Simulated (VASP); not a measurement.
A run of VASP 6.6.1 is set up as follows.

POSCAR

```
GaN
1.0
    0.0000000000      2.2535006075      2.2535006075
    2.2535006075      0.0000000000      2.2535006075
    2.2535006075      2.2535006075      0.0000000000
Ga N
1 1
Direct
    0.0000000000      0.0000000000      0.0000000000
    0.7500000000      0.7500000000      0.8323676415
```

Contents of INCAR.step1:

```
SYSTEM = GaN
ALGO = Normal
EDIFF = 1E-4
ENCUT = 520
GGA = PE
ISMEAR = 0
LASPH = .True.
LCHARG = .False.
LREAL = .False.
LWAVE = .True.
NBANDS = 16
NELM = 60
PREC = Accurate
SIGMA = 0.05
```

The input INCAR.step2:

```
SYSTEM = GaN
ALGO = Normal
EDIFF = 1E-7
ENCUT = 520
ISIF = 2
ISMEAR = 0
ISTART = 1
LASPH = .True.
LCHARG = .False.
LMIXTAU = .True.
LREAL = .False.
LWAVE = .False.
METAGGA = R2SCAN
NBANDS = 16
NELM = 60
PREC = Accurate
SIGMA = 0.05
```

File KPOINTS:

```
k-points
0
Gamma
  10 10 10
  0 0 0
```

Potentials or basis: VASP PAW PBE potentials, release 64 (Ga_d, N).

Run with:

```bash
$ cat potpaw_PBE.64/Ga_d/POTCAR potpaw_PBE.64/N/POTCAR > POTCAR
$ cp INCAR.step1 INCAR
$ mpirun -np 1 vasp_std > vasp.out
$ cp INCAR.step2 INCAR
$ mpirun -np 1 vasp_std > vasp.out
```

Task: What does it give for the pressure?

Result: 7.2 GPa.

Task: Predict the largest force.

Result: 4.219 eV/Å.

Task: Estimate the band gap on the k mesh.

Result: 1.83 eV, direct.

Forces on the atoms (eV/Å):
```
Ga   2.632  2.632  1.986
N   -2.632 -2.632 -1.986
```

Caveat: the cell differs from its parent crystal (all N atoms moved +0.263 Å, as atom 2 along Cartesian [1 1 0]); the PAW data sets were made with another functional, which shifts forces and pressure a little.

Time and hardware: the r2SCAN single point behind this (2 atoms in its input) took 1.8 min of wall time on one MPI rank of Intel Xeon 6975P-C (Granite Rapids). The host was shared, so the time is rough.
